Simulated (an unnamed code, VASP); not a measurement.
Zn2CdSeS2 in VASP and in the unnamed code

```
Zn Cd Se S
1.0
     5.22265    0.00000    0.00000
     0.00000    5.22265    0.00000
     0.00000    0.00000    5.11785
Zn Cd Se S
2 1 1 2
Direct
  0.50000 0.00000 0.50000
  0.00000 0.50000 0.50000
  0.00000 0.00000 0.00000
  0.50000 0.50000 0.00000
  0.50000 0.00000 0.00000
  0.00000 0.50000 0.00000
```

Change from the starting cell: species swapped into the Nd2FeSi2Ru type (P-4m2, No. 115).

Alike in both runs: task relaxation of cell and atoms; functional PBE; k mesh 8 × 8 × 8; occupations gaussian, width 0.1 eV; no spin polarisation.

|  | VASP | unnamed code |
| --- | --- | --- |
| version | VASP 6.6.1 | unnamed code |
| potentials or method | VASP PAW PBE potentials, release 64 (Zn, Cd, Se, S) | scalar-relativistic, plane waves, PAW |
| plane-wave cutoff (eV) | 600 | 420 |
| valence electrons in the cell | 54 | 72 |

The unnamed code gave:

* gap on the k mesh at the Fermi level, each at its own relaxed structure (eV): none
* relaxed volume (Å³/atom): 23.55
* relaxed length of the cell vector where the two differ most in proportion (Å): 4.794

**Question.** Which values does VASP return?

**Answer.** gap on the k mesh at the Fermi level, each at its own relaxed structure (eV): none; relaxed volume (Å³/atom): 23.63; relaxed length of the cell vector where the two differ most in proportion (Å): 4.800.

A gap of «none» marks a metal or a gap that the smearing closes. VASP's potentials hold 54 valence electrons a cell and the unnamed code's 72, so a difference there can come from the potentials and not from the codes.

How long it took:

- unnamed code: 191 s of wall time on 1 thread of an Arm Neoverse V2, started by `dft run input.yaml --threads 1 --pin off --max-ram 2560MiB --backend cpu --events-out ev --progress --plain --runs-dir out`.

Each time is that of a single run on a shared host, so it is rough. The unnamed code's time covers its whole relaxation, of 6 steps. The unnamed code was a development build.
